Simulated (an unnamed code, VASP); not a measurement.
## Two plane-wave programs on PtSe2

```xyz
6
Lattice="3.7070 0.0000 0.0000 -1.8535 3.2104 0.0000 0.0000 0.0000 22.7982" Properties=species:S:1:pos:R:3 pbc="T T T"
Se    1.8535    1.0701    4.5000
Se    0.0000    2.1403    7.1491
Se   -0.3089    2.6753   10.8591
Se   -2.1624    3.7455   13.5082
Pt    0.0000    0.0000    5.8245
Pt   -2.1624    1.6052   12.1836
```

Alike in both runs: task single point; functional PBE; dispersion D3(BJ); k mesh 9 × 9 × 1; occupations gaussian, width 0.05 eV; no spin polarisation.

|  | VASP | unnamed code |
| --- | --- | --- |
| version | VASP 6.6.1 | unnamed code |
| potentials or method | VASP PAW PBE potentials, release 64 (Se, Pt) | scalar-relativistic, plane waves, PAW |
| plane-wave cutoff (eV) | 520 | 420 |
| valence electrons in the cell | 44 | 100 |

```tsv
	VASP	unnamed code	unnamed code less VASP
gap on the k mesh at the Fermi level (eV)	0.98	0.99	+0.008
least direct gap on the mesh (eV)	1.15	1.16	+0.009
rms of the force components (eV/Å)	0.021	0.021	+0.0001
```

VASP's potentials hold 44 valence electrons a cell and the unnamed code's 100, so a difference there can come from the potentials and not from the codes.

Spin-orbit coupling is off throughout.

Cost of the runs:

- unnamed code: 39 s of wall time on 2 threads of an Arm Neoverse V2, started by `dft run input.yaml --threads 2 --pin off --max-ram 6144MiB --backend cpu --events-out ev --progress --plain --runs-dir out`.

Each run was timed once on a host shared with other jobs, which can slow it. A run may also have computed things that aren't shown. The unnamed code was a development build.
